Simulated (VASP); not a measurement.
# Zr (P6_3/mmc) in VASP: a series of runs

The runs below take Zr through single point, relaxation of cell and atoms, with PBEsol.

All numbers are computed with VASP 6.6.1; they aren't measurements. Logs are shortened: lines on timing, memory, paths and dates and some standing lists are left out, and cuts for length are marked.

## 1. The cell of the first run

The structure is hexagonal, space group P6_3/mmc (No. 194). Conventional cell: a = 3.186 Å, b = 3.186 Å, c = 5.112 Å, α = 90.00°, β = 90.00°, γ = 120.00°. Zr (site symmetry -6m2) has 12 Zr at 3.15 to 3.19 Å within 4.1 Å.

## 2. Single point, PBEsol

Contents of INCAR:

```
SYSTEM = Zr
  PREC = Accurate
  ENCUT = 520
  EDIFF = 1E-6
  ISMEAR = 0
  SIGMA = 0.1
  LREAL = .FALSE.
  LASPH = .TRUE.
  NELM = 80
  ALGO = Fast
  ISIF = 2
  LWAVE = .FALSE.
  LCHARG = .TRUE.
  GGA = PS
  LELF = .TRUE.
  LVHAR = .TRUE.
  NBANDS = 19
```

Contents of KPOINTS:

```
Automatic mesh
0
G
  18 18 8
  0 0 0
```

Contents of POSCAR:

```
Zr
1.0
    3.1861331949      0.0000000000      0.0000000000
   -1.5930665975      2.7592722866      0.0000000000
    0.0000000000      0.0000000000      5.1115283646
Zr
2
Direct
    0.3333333333      0.6666666667      0.2500000000
    0.6666666667      0.3333333333      0.7500000000
```

Potentials or basis: VASP PAW PBE potentials, release 64 (Zr_sv).

Started as:

```
cat potpaw_PBE.64/Zr_sv/POTCAR > POTCAR
mpirun -np 1 vasp_std > vasp.out
```

OUTCAR:

```text
SYSTEM = Zr
   PREC = Accurate
   ENCUT = 520
   EDIFF = 1E-6
   ISMEAR = 0
   LREAL = .FALSE.
   LASPH = .TRUE.
   NELM = 80
   ISIF = 2
   GGA = PS

 ion  position               nearest neighbor table
   1  0.333  0.667  0.250-   2 3.15   2 3.15   2 3.15   2 3.15   2 3.15   2 3.15
   2  0.667  0.333  0.750-   1 3.15   1 3.15   1 3.15   1 3.15   1 3.15   1 3.15

  LATTYP: Found a hexagonal cell.
 ALAT       =     3.1861331949
 C/A-ratio  =     1.6043046702

  Lattice vectors:

 A1 = (   3.1861331949,   0.0000000000,   0.0000000000)
 A2 = (  -1.5930665975,   2.7592722866,   0.0000000000)
 A3 = (   0.0000000000,   0.0000000000,   5.1115283646)

Analysis of symmetry for initial positions (statically):
=====================================================================
 Subroutine PRICEL returns:
 Original cell was already a primitive cell.

 Routine SETGRP: Setting up the symmetry group for a
 hexagonal supercell.

 Subroutine GETGRP returns: Found 24 space group operations
 (whereof 12 operations were pure point group operations)
 out of a pool of 24 trial point group operations.

The static configuration has the point symmetry D_3d.
 The point group associated with its full space group is D_6h.

Analysis of symmetry for dynamics (positions and initial velocities):
=====================================================================
 Subroutine PRICEL returns:
 Original cell was already a primitive cell.

 Routine SETGRP: Setting up the symmetry group for a
 hexagonal supercell.

 Subroutine GETGRP returns: Found 24 space group operations
 (whereof 12 operations were pure point group operations)
 out of a pool of 24 trial point group operations.

The dynamic configuration has the point symmetry D_3d.
 The point group associated with its full space group is D_6h.

 Subroutine INISYM returns: Found 24 space group operations
 (whereof 12 operations are pure point group operations),
 and found     1 'primitive' translations

----------------------------------------------------------------------------------------

                                     Primitive cell

  volume of cell :      44.9375

  direct lattice vectors                    reciprocal lattice vectors
     3.186133195  0.000000000  0.000000000     0.313860074  0.181207198  0.000000000
    -1.593066598  2.759272287  0.000000000     0.000000000  0.362414396  0.000000000
     0.000000000  0.000000000  5.111528365     0.000000000  0.000000000  0.195636203

  length of vectors
     3.186133195  3.186133195  5.111528365     0.362414396  0.362414396  0.195636203

  position of ions in fractional coordinates (direct lattice)
     0.333333333  0.666666667  0.250000000
     0.666666667  0.333333333  0.750000000

  ion indices of the primitive-cell ions
   primitive index   ion index
                 1           1
                 2           2

----------------------------------------------------------------------------------------

 KPOINTS: Automatic mesh

Automatic generation of k-mesh.
 Grid dimensions read from file:
 generate k-points for:   18   18    8

 Generating k-lattice:

  Cartesian coordinates                     Fractional coordinates (reciprocal lattice)
     0.017436671  0.010067067  0.000000000     0.055555556 -0.000000000  0.000000000
     0.000000000  0.020134133  0.000000000     0.000000000  0.055555556  0.000000000
     0.000000000  0.000000000  0.024454525     0.000000000  0.000000000  0.125000000

  Length of vectors
     0.020134133  0.020134133  0.024454525

  Shift w.r.t. Gamma in fractional coordinates (k-lattice)
     0.000000000  0.000000000  0.000000000

 Subroutine IBZKPT returns following result:
 ===========================================

 Found    185 irreducible k-points:

 Following reciprocal coordinates:
            Coordinates               Weight
  0.000000  0.000000  0.000000      1.000000
  0.055556 -0.000000  0.000000      6.000000
  0.111111 -0.000000  0.000000      6.000000
  0.166667  0.000000  0.000000      6.000000
  0.222222  0.000000  0.000000      6.000000
  0.277778 -0.000000  0.000000      6.000000
[... 16 lines left out ...]
  0.333333  0.111111  0.000000     12.000000
  0.388889  0.111111  0.000000     12.000000
 [... further k-points ...]
   k-points           NKPTS =    185   k-points in BZ     NKDIM =    185   number of bands    NBANDS=     19
   number of dos      NEDOS =    301   number of ions     NIONS =      2
   total plane-waves  NPLWV =  23040
   dimension x,y,z NGX =    24 NGY =   24 NGZ =   40
   dimension x,y,z NGXF=    48 NGYF=   48 NGZF=   80
   ions per type =               2
   NGX,Y,Z   is equivalent  to a cutoff of  12.52, 12.52, 13.01 a.u.
   NGXF,Y,Z  is equivalent  to a cutoff of  25.05, 25.05, 26.02 a.u.
 SYSTEM =  Zr
   PREC   = accura    normal or accurate (medium, high low for compatibility)
   ISTART =      0    job   : 0-new  1-cont  2-samecut
   ICHARG =      2    charge: 1-file 2-atom 10-const
   ISPIN  =      1    spin polarized calculation?
   LNONCOLLINEAR =      F non collinear calculations
   LSORBIT =      F    spin-orbit coupling
   LASPH  =      T    aspherical Exc in radial PAW
   ENCUT  =  520.0 eV  38.22 Ry    6.18 a.u.   5.92  5.92  9.50*2*pi/ulx,y,z
   NELM   =     80;   NELMIN=  2; NELMDL= -5     # of ELM steps
   EDIFF  = 0.1E-05   stopping-criterion for ELM
   LREAL  =      F    real-space projection
   EDIFFG = 0.1E-04   stopping-criterion for IOM
   NSW    =      0    number of steps for IOM
   IBRION =     -1    ionic relax: 0-MD 1-quasi-New 2-CG
   NFREE  =      0    steps in history (QN), initial steepest desc. (CG)
   ISIF   =      2    stress and relaxation
   ISYM   =      2    0-nonsym 1-usesym 2-fastsym
   POTIM  = 0.5000    time-step for ionic-motion
   TEBEG  =    0.0;   TEEND  =   0.0 temperature during run
   PSTRESS=    0.0 pullay stress
   NELECT =      24.0000    total number of electrons
   NUPDOWN=      -1.0000    fix difference up-down
   EMIN   =  10.00;   EMAX   =-10.00  energy-range for DOS
   EFERMI =   0.00;   METHOD = LEGACY
   ISMEAR =     0;   SIGMA  =   0.10  broadening in eV -4-tet -1-fermi 0-gaus
   EFERMI_NEDOS =   21; number of points for ismear=-14 and -15
   IALGO  =     68    algorithm
   IMIX   =      4    mixing-type and parameters
     AMIX     =   0.40;   BMIX     =  1.00
     AMIX_MAG =   1.60;   BMIX_MAG =  1.00
  volume/ion in A,a.u.               =      22.47       151.63
  Fermi-wavevector in a.u.,A,eV,Ry     =   1.328237  2.510003 24.003573  1.764213
  Thomas-Fermi vector in A             =   2.457489
   LORBIT       =      0    0 simple, 1 ext, 2 COOP (PROOUT), +10 PAW based schemes
   GGA     = PS    functional components
   LHFCALC =     F    Hartree Fock is set to
   AEXX    =    0.0000 exact exchange contribution
   IVDW    =     0    specifies the selected vdW correction
   LEPSILON=     F    determine dielectric tensor
   LRPA    =     F    only Hartree local field effects (RPA)
 non-spin polarized calculation
 RMM-DIIS sequential band-by-band and
 Gauss-broadening in eV      SIGMA  =   0.10
  energy-cutoff  :      520.00
  volume of cell :       44.94
 maximum number of plane-waves:      1228
 NGX is ok and might be reduce to    24

 number of electron      24.0000000 magnetization

 Free energy of the ion-electron system (eV)
  ---------------------------------------------------
  ext. energy  EPLUGINS =         0.00000000
  ---------------------------------------------------
  free energy    TOTEN  =       -18.16696509 eV

  energy without entropy =      -18.15602271  energy(sigma->0) =      -18.16149390

 E-fermi :   9.2673     XC(G=0): -11.3659

 val. band max:        9.2659116172   @ k =   0.2778   0.2222   0.5000
 cond. band min:       9.2739580844   @ k =   0.0000   0.0000   0.5000
 fundamental gap:      0.0080464673
 Fermi energy:         9.2672866036

 k-point     1 :       0.0000    0.0000    0.0000
  band No.  band energies     occupation
      1     -39.4044      2.00000
      2     -39.2284      2.00000
      3     -18.0163      2.00000
      4     -17.0352      2.00000
      5     -17.0352      2.00000
      6     -16.8931      2.00000
[... 11 lines left out ...]
     18      11.5128      0.00000
     19      13.8876      0.00000

 k-point     2 :       0.0556   -0.0000    0.0000
  band No.  band energies     occupation
      1     -39.4002      2.00000
      2     -39.2266      2.00000
      3     -18.0056      2.00000
      4     -17.0598      2.00000
      5     -17.0432      2.00000
      6     -16.9076      2.00000
[... 11 lines left out ...]
     18      11.4296      0.00000
     19      13.9525      0.00000

 k-point     3 :       0.1111   -0.0000    0.0000
  band No.  band energies     occupation
      1     -39.3881      2.00000
      2     -39.2213      2.00000
      3     -17.9742      2.00000
      4     -17.1306      2.00000
      5     -17.0657      2.00000
      6     -16.9801      2.00000
[... 11 lines left out ...]
     18      11.2143      0.00000
     19      14.1036      0.00000

 k-point     4 :       0.1667    0.0000    0.0000
  band No.  band energies     occupation
      1     -39.3691      2.00000
      2     -39.2136      2.00000
      3     -17.9239      2.00000
      4     -17.2388      2.00000
      5     -17.0992      2.00000
      6     -17.0886      2.00000
[... 11 lines left out ...]
     18      11.5512      0.00000
     19      14.2870      0.00000

 k-point     5 :       0.2222    0.0000    0.0000
  band No.  band energies     occupation
      1     -39.3450      2.00000
      2     -39.2047      2.00000
      3     -17.8578      2.00000
      4     -17.3711      2.00000
      5     -17.2173      2.00000
      6     -17.1389      2.00000
[... 11 lines left out ...]
     18      12.0643      0.00000
     19      14.4555      0.00000

 k-point     6 :       0.2778   -0.0000    0.0000
  band No.  band energies     occupation
      1     -39.3183      2.00000
      2     -39.1963      2.00000
      3     -17.7805      2.00000
      4     -17.5112      2.00000
      5     -17.3495      2.00000
      6     -17.1799      2.00000
[... 11 lines left out ...]
     18      12.6778      0.00000
     19      14.5887      0.00000

 k-point     7 :       0.3333    0.0000    0.0000
  band No.  band energies     occupation
      1     -39.2915      2.00000
      2     -39.1899      2.00000
      3     -17.6978      2.00000
      4     -17.6418      2.00000
      5     -17.4700      2.00000
      6     -17.2174      2.00000
[... 11 lines left out ...]
     18      13.3472      0.00000
     19      14.6827      0.00000

 k-point     8 :       0.3889   -0.0000    0.0000
  band No.  band energies     occupation
      1     -39.2677      2.00000
      2     -39.1865      2.00000
      3     -17.7474      2.00000
      4     -17.6179      2.00000
      5     -17.5659      2.00000
      6     -17.2474      2.00000
[... 256 lines left out ...]
 k-point    20 :       0.1667    0.1111    0.0000
  band No.  band energies     occupation
      1     -39.3354      2.00000
      2     -39.2015      2.00000
      3     -17.8306      2.00000
      4     -17.3793      2.00000
      5     -17.3132      2.00000
      6     -17.1212      2.00000
[... 11 lines left out ...]
     18      12.5003      0.00000
     19      14.3616      0.00000

 k-point    21 :       0.2222    0.1111    0.0000
  band No.  band energies     occupation
      1     -39.3098      2.00000
      2     -39.1940      2.00000
      3     -17.7552      2.00000
      4     -17.5062      2.00000
      5     -17.4100      2.00000
      6     -17.1819      2.00000
[... 11 lines left out ...]
     18      13.2034      0.00000
     19      14.4421      0.00000

 k-point    22 :       0.2778    0.1111    0.0000
  band No.  band energies     occupation
      1     -39.2841      2.00000
      2     -39.1884      2.00000
      3     -17.6741      2.00000
      4     -17.6277      2.00000
      5     -17.4950      2.00000
      6     -17.2397      2.00000
[... 11 lines left out ...]
     18      13.9719      0.00000
     19      14.5020      0.00000

 k-point    23 :       0.3333    0.1111    0.0000
  band No.  band energies     occupation
      1     -39.2611      2.00000
      2     -39.1859      2.00000
      3     -17.7261      2.00000
      4     -17.5950      2.00000
      5     -17.5632      2.00000
      6     -17.2863      2.00000
[... 11 lines left out ...]
     18      14.5397      0.00000
     19      14.7547      0.00000

 k-point    24 :       0.3889    0.1111    0.0000
  band No.  band energies     occupation
      1     -39.2441      2.00000
      2     -39.1862      2.00000
      3     -17.7897      2.00000
      4     -17.6075      2.00000
      5     -17.5309      2.00000
      6     -17.3162      2.00000
[... 11 lines left out ...]
     18      14.5593      0.00000
     19      15.4584      0.00000

 [... further k-points ...]

------------------------ aborting loop because EDIFF is reached ----------------------------------------

  FORCE on cell =-STRESS in cart. coord.  units (eV):
  Direction    XX          YY          ZZ          XY          YZ          ZX
  --------------------------------------------------------------------------------------
  -------------------------------------------------------------------------------------
  Total        0.0248616      0.0248616      0.0283740     -0.0000000      0.0000000      0.0000000
  in kB        0.8864006      0.8864006      1.0116312     -0.0000000      0.0000000      0.0000000
  external PRESSURE =       0.9281442 kB  Pullay stress =       0.0000000 kB

 VOLUME and BASIS-vectors are now :
 -----------------------------------------------------------------------------
  energy-cutoff  :      520.00
  volume of cell :       44.94
      direct lattice vectors                 reciprocal lattice vectors
     3.186133195  0.000000000  0.000000000     0.313860074  0.181207198  0.000000000
    -1.593066598  2.759272287  0.000000000     0.000000000  0.362414396  0.000000000
     0.000000000  0.000000000  5.111528365     0.000000000  0.000000000  0.195636203

 POSITION                                       TOTAL-FORCE (eV/Angst)
 -----------------------------------------------------------------------------------
     -0.00000      1.83951      1.27788        -0.000000     -0.000000      0.000000
      1.59307      0.91976      3.83365         0.000000      0.000000      0.000000
 -----------------------------------------------------------------------------------
    total drift:                               -0.000000      0.000000     -0.000000

  FREE ENERGIE OF THE ION-ELECTRON SYSTEM (eV)
  ---------------------------------------------------
  free  energy   TOTEN  =       -18.1669650942 eV

  energy  without entropy=      -18.1560227063  energy(sigma->0) =      -18.16149390
```

Run time: 68 s. Hardware: 1 thread of Intel Xeon 6975P-C (Granite Rapids), shared host; peak memory 0.25 GiB.

What came out:

| Property | Result |
| --- | --- |
| Free energy | -18.1670 eV |
| Pressure | 0.1 GPa |
| Band gap on the k mesh | zero (bands 12 and 13 overlap by 1.20 eV) |

Caveat: the PAW data sets were made with another functional, which shifts forces and pressure a little.

(Part 1 of 2 ends here.)
